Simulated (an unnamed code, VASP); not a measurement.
# Two plane-wave programs on Ag

```
Ag
1.0
     2.87472    0.00000    0.00000
    -1.43736    2.48958    0.00000
     0.00000    0.00000    4.66889
Ag
2
Cartesian
  0.0000 1.6597 1.1672
  1.4374 0.8299 3.5017
```

Alike in both runs: task single point; functional LDA; k mesh 14 × 14 × 8; occupations fermi-dirac, width 0.1 eV; no spin polarisation.

|  | VASP | unnamed code |
| --- | --- | --- |
| version | VASP 6.6.1 | unnamed code |
| potentials or method | VASP PAW LDA potentials, release 64 (Ag), cutoff 520 eV | plane waves (420 eV) with PAW, scalar-relativistic |
| valence electrons in the cell | 22 | 38 |

|  | VASP | unnamed code | unnamed code less VASP |
| --- | --- | --- | --- |
| pressure (GPa) | -4.7 | -4.9 | -0.15 |
| traceless stress, the component that is largest in VASP (GPa) | 0.43 | 0.44 | +0.010 |

LDA's correlation is that of Perdew and Zunger in VASP and of Perdew and Wang (1992) in the unnamed code. VASP's potentials hold 22 valence electrons a cell and the unnamed code's 38, so a difference there can come from the potentials and not from the codes.
